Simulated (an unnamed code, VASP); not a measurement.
# Two plane-wave programs on SiC

```
C Si
1.0
     3.17350    0.00000    0.00000
    -1.58675    2.74833    0.00000
     0.00000    0.00000   28.00000
C Si
1 1
Direct
  0.33333 0.66667 0.50668
  0.66667 0.33333 0.49332
```

Alike in both runs: task single point; functional PBE; dispersion D3(BJ); k mesh 6 × 6 × 1; occupations gaussian, width 0.1 eV; no spin polarisation.

```csv
,VASP,unnamed code
version,VASP 6.6.1,unnamed code
potentials or method,"VASP PAW PBE potentials, release 64 (C, Si), cutoff 520 eV","scalar-relativistic, plane waves, PAW"
valence electrons in the cell,8,8
```

The unnamed code gave:

```
gap on the k mesh at the Fermi level (eV) : 1.70
least direct gap on the mesh (eV)         : 1.70
rms of the force components (eV/Å)        : 1.244
```

What did VASP give for the same quantities?

gap on the k mesh at the Fermi level (eV): 1.70; least direct gap on the mesh (eV): 1.70; rms of the force components (eV/Å): 1.247.

Atom by atom the forces differ by 0.003 eV/Å (rms over components).

Run times:

|  | VASP | unnamed code |
| --- | --- | --- |
| wall time | not given | 1.7 s |
| run on | 1 core | 1 thread |
| processor | Intel Xeon Platinum 8559C (Emerald Rapids) | Intel Xeon 6975P-C (Granite Rapids) |
| launch command | `mpirun -np 1 vasp_std > vasp.out` | `dft run input.yaml --threads 1 --pin off --max-ram 3072MiB --backend cpu --events-out ev --progress --plain --runs-dir out` |

Each time is that of a single run on a host shared with other jobs, which can slow it. A run may also have computed things that aren't shown. The unnamed code was a development build.
